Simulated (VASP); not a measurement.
# SiRu (Pm-3m) in VASP: a series of runs, part 2 of 2

VASP 6.6.1. The steps go on from the part before.

## 5. Single point, PBEsol (12.65 Å³/atom)

This run uses another cell than the first one, of 12.65 Å³/atom.

File INCAR:

```
PREC = Accurate
ENCUT = 500
EDIFF = 1E-6
ISMEAR = -1
SIGMA = 0.05
LREAL = False
LASPH = True
NELM = 120
ALGO = Normal
ISIF = 2
LWAVE = False
LCHARG = False
GGA = PS
NBANDS = 16
GGA_COMPAT = False
```

File KPOINTS:

```
Automatic mesh
0
Gamma
  9 9 9
```

File POSCAR:

```
SiRu
1.0
    2.9354367128      0.0000000000      0.0000000000
    0.0000000000      2.9354367128      0.0000000000
    0.0000000000      0.0000000000      2.9354367128
Ru Si
1 1
Direct
    0.0000000000      0.0000000000      0.0000000000
    0.5000000000      0.5000000000      0.5000000000
```

Potentials or basis: VASP PAW PBE potentials, release 64 (Ru_pv, Si).

The run is started by

```console
$ cat potpaw_PBE.64/Ru_pv/POTCAR potpaw_PBE.64/Si/POTCAR > POTCAR
$ mpirun -np 1 vasp_std > vasp.out
```

OUTCAR:

```text
PREC = Accurate
   ENCUT = 500
   EDIFF = 1E-6
   ISMEAR = -1
   LREAL = False
   LASPH = True
   NELM = 120
   ISIF = 2
   GGA = PS

 ion  position               nearest neighbor table
   1  0.000  0.000  0.000-   2 2.54   2 2.54   2 2.54   2 2.54   2 2.54   2 2.54   2 2.54   2 2.54

   2  0.500  0.500  0.500-   1 2.54   1 2.54   1 2.54   1 2.54   1 2.54   1 2.54   1 2.54   1 2.54

  LATTYP: Found a simple cubic cell.
 ALAT       =     2.9354367128

  Lattice vectors:
[... 642 lines left out ...]
 [... further k-points ...]

------------------------ aborting loop because EDIFF is reached ----------------------------------------

  FORCE on cell =-STRESS in cart. coord.  units (eV):
  Direction    XX          YY          ZZ          XY          YZ          ZX
  --------------------------------------------------------------------------------------
  -------------------------------------------------------------------------------------
  Total       -1.0152824     -1.0152824     -1.0152824      0.0000000      0.0000000      0.0000000
  in kB      -64.3101143    -64.3101143    -64.3101143      0.0000000      0.0000000      0.0000000
  external PRESSURE =     -64.3101143 kB  Pullay stress =       0.0000000 kB

 VOLUME and BASIS-vectors are now :
 -----------------------------------------------------------------------------
  energy-cutoff  :      500.00
  volume of cell :       25.29
      direct lattice vectors                 reciprocal lattice vectors
     2.935436713  0.000000000  0.000000000     0.340664813  0.000000000  0.000000000
     0.000000000  2.935436713  0.000000000     0.000000000  0.340664813  0.000000000
     0.000000000  0.000000000  2.935436713     0.000000000  0.000000000  0.340664813

 POSITION                                       TOTAL-FORCE (eV/Angst)
 -----------------------------------------------------------------------------------
      0.00000      0.00000      0.00000         0.000000      0.000000      0.000000
      1.46772      1.46772      1.46772         0.000000      0.000000      0.000000
 -----------------------------------------------------------------------------------
    total drift:                                0.000000      0.000000      0.000000

  FREE ENERGIE OF THE ION-ELECTRON SYSTEM (eV)
  ---------------------------------------------------
  free  energy   TOTEN  =       -17.3299206575 eV

  energy  without entropy=      -17.3267624402  energy(sigma->0) =      -17.32834155
```

Run time: 15 s. Hardware: 1 thread of AMD EPYC 7R43 (Zen 3), shared host; peak memory 0.1 GiB.

What came out:

| Quantity | Value |
| --- | --- |
| Free energy | -17.3299 eV |
| Pressure | -6.4 GPa |
| Band gap on the k mesh | zero (bands 9 and 10 overlap by 0.30 eV) |

Levels at points of the mesh, in eV from the Fermi level:
| k point | band 5 | band 6 | band 7 | band 8 | band 9 | band 10 | band 11 | band 12 | band 13 | band 14 |
| --- | --- | --- | --- | --- | --- | --- | --- | --- | --- | --- |
| (0.00, 0.00, 0.00) | -5.08 | -5.08 | -0.93 | -0.93 | -0.93 | 2.56 | 2.56 | 2.56 | 9.31 | 9.31 |

Caveat: the cell stands under tension; the PAW data sets were made with another functional, which shifts forces and pressure a little.

## 6. Single point, PBEsol (12.89 Å³/atom)

This run uses another cell than the first one, of 12.89 Å³/atom.

File INCAR:

```
PREC = Accurate ; ENCUT = 500
EDIFF = 1E-6 ; ISMEAR = -1
SIGMA = 0.05 ; LREAL = F
LASPH = T ; NELM = 120
ALGO = Normal ; ISIF = 2
LWAVE = F ; LCHARG = F
GGA = PS ; NBANDS = 16
GGA_COMPAT = F
```

KPOINTS is that of step 5.

File POSCAR:

```
SiRu
1.0
    2.9544985242      0.0000000000      0.0000000000
    0.0000000000      2.9544985242      0.0000000000
    0.0000000000      0.0000000000      2.9544985242
Ru Si
1 1
Direct
    0.0000000000      0.0000000000      0.0000000000
    0.5000000000      0.5000000000      0.5000000000
```

Potentials or basis: VASP PAW PBE potentials, release 64 (Ru_pv, Si).

The run is started by

```console
$ cat potpaw_PBE.64/Ru_pv/POTCAR potpaw_PBE.64/Si/POTCAR > POTCAR
$ mpirun -np 1 vasp_std > vasp.out
```

OUTCAR:

```text
PREC = Accurate
   ENCUT = 500
   EDIFF = 1E-6
   ISMEAR = -1
   LREAL = F
   LASPH = T
   NELM = 120
   ISIF = 2
   GGA = PS

 ion  position               nearest neighbor table
   1  0.000  0.000  0.000-   2 2.56   2 2.56   2 2.56   2 2.56   2 2.56   2 2.56   2 2.56   2 2.56

   2  0.500  0.500  0.500-   1 2.56   1 2.56   1 2.56   1 2.56   1 2.56   1 2.56   1 2.56   1 2.56

  LATTYP: Found a simple cubic cell.
 ALAT       =     2.9544985242

[... 642 lines left out ...]

 [... further k-points ...]

------------------------ aborting loop because EDIFF is reached ----------------------------------------

  FORCE on cell =-STRESS in cart. coord.  units (eV):
  Direction    XX          YY          ZZ          XY          YZ          ZX
  --------------------------------------------------------------------------------------
  -------------------------------------------------------------------------------------
  Total       -1.7843709     -1.7843709     -1.7843709     -0.0000000      0.0000000     -0.0000000
  in kB     -110.8522199   -110.8522199   -110.8522199     -0.0000000      0.0000000     -0.0000000
  external PRESSURE =    -110.8522199 kB  Pullay stress =       0.0000000 kB

 VOLUME and BASIS-vectors are now :
 -----------------------------------------------------------------------------
  energy-cutoff  :      500.00
  volume of cell :       25.79
      direct lattice vectors                 reciprocal lattice vectors
     2.954498524  0.000000000  0.000000000     0.338466915  0.000000000  0.000000000
     0.000000000  2.954498524  0.000000000     0.000000000  0.338466915  0.000000000
     0.000000000  0.000000000  2.954498524     0.000000000  0.000000000  0.338466915

 POSITION                                       TOTAL-FORCE (eV/Angst)
 -----------------------------------------------------------------------------------
      0.00000      0.00000      0.00000         0.000000      0.000000      0.000000
      1.47725      1.47725      1.47725         0.000000      0.000000      0.000000
 -----------------------------------------------------------------------------------
    total drift:                               -0.000000      0.000000      0.000000

  FREE ENERGIE OF THE ION-ELECTRON SYSTEM (eV)
  ---------------------------------------------------
  free  energy   TOTEN  =       -17.3028627129 eV

  energy  without entropy=      -17.2996341904  energy(sigma->0) =      -17.30124845
```

OSZICAR:

```text
N       E                     dE             d eps       ncg     rms          rms(c)
DAV:   1     0.117636060792E+03    0.11764E+03   -0.98231E+03  1120   0.107E+03
DAV:   2    -0.161073557163E+02   -0.13374E+03   -0.12904E+03  1304   0.303E+02
DAV:   3    -0.181143795199E+02   -0.20070E+01   -0.20020E+01  1432   0.385E+01
DAV:   4    -0.181238696197E+02   -0.94901E-02   -0.94878E-02  1408   0.287E+00
DAV:   5    -0.181239912951E+02   -0.12168E-03   -0.12166E-03  1472   0.270E-01    0.164E+01
DAV:   6    -0.174689614228E+02    0.65503E+00   -0.33149E+00  1256   0.191E+01    0.383E+00
DAV:   7    -0.173305757829E+02    0.13839E+00   -0.51227E-01  1152   0.686E+00    0.363E+00
DAV:   8    -0.173030892640E+02    0.27487E-01   -0.62463E-02  1320   0.212E+00    0.327E-01
DAV:   9    -0.173029149887E+02    0.17428E-03   -0.11186E-03  1448   0.276E-01    0.240E-01
DAV:  10    -0.173028724073E+02    0.42581E-04   -0.25681E-04  1208   0.181E-01    0.204E-02
DAV:  11    -0.173028631985E+02    0.92087E-05   -0.26818E-05  1288   0.584E-02    0.120E-02
DAV:  12    -0.173028627129E+02    0.48560E-06   -0.27568E-07   920   0.528E-03
   1 F= -.17302863E+02 E0= -.17301248E+02  d E =-.322852E-02
```

stdout:

```text
POSCAR found type information on POSCAR RuSi
 POSCAR found :  2 types and       2 ions
 scaLAPACK will be used
 -----------------------------------------------------------------------------
|                                                                             |
|                                                                             |
|     You enforced a specific xc type in the INCAR file but a different       |
|     I HOPE YOU KNOW WHAT YOU ARE DOING!                                     |
|                                                                             |
 -----------------------------------------------------------------------------

 LDA part: xc-table for (Slater+PW92), standard interpolation
 POSCAR, INCAR and KPOINTS ok, starting setup
 FFT: planning ... GRIDC
 FFT: planning ... GRID_SOFT
 FFT: planning ... GRID
 WAVECAR not read
 entering main loop
```

It took 14 s on 1 thread of AMD EPYC 7R43 (Zen 3), shared host; peak memory 0.11 GiB.

Results:

```
Free energy            : -17.3029 eV
Pressure               : -11.1 GPa
Band gap on the k mesh : zero (bands 9 and 10 overlap by 0.29 eV)
```

Caveat: the cell stands under tension; the PAW data sets were made with another functional, which shifts forces and pressure a little.

## 7. Overview

| level | potentials or basis | cell | gap on the mesh (eV) | pressure (GPa) |
| --- | --- | --- | --- | --- |
| LDA | VASP PAW LDA potentials, release 64 (Ru_pv, Si) | a = 2.857 Å, 2 atoms | none | 13.4 |
| PBEsol | VASP PAW PBE potentials, release 64 (Ru_pv, Si) | a = 2.897 Å, 2 atoms | none | 4.6 |
| LDA | VASP PAW LDA potentials, release 64 (Ru_pv, Si) | a = 2.935 Å, 2 atoms | none | -10.5 |
| PBEsol | VASP PAW PBE potentials, release 64 (Ru_pv, Si) | a = 2.935 Å, 2 atoms | none | -6.4 |
| PBEsol | VASP PAW PBE potentials, release 64 (Ru_pv, Si) | a = 2.954 Å, 2 atoms | none | -11.1 |

Alike in all rows: task single point; no spin polarisation; k mesh 9 × 9 × 9; cutoff (eV) 500; smearing fermi-dirac 0.05 eV.

Caveats: the PAW data sets were made with another functional, which shifts forces and pressure a little (at least some runs); the cell stands under tension (at least some runs); the cell stands under pressure (at least some runs).

Absolute energies hang on the potentials; compare differences alone.
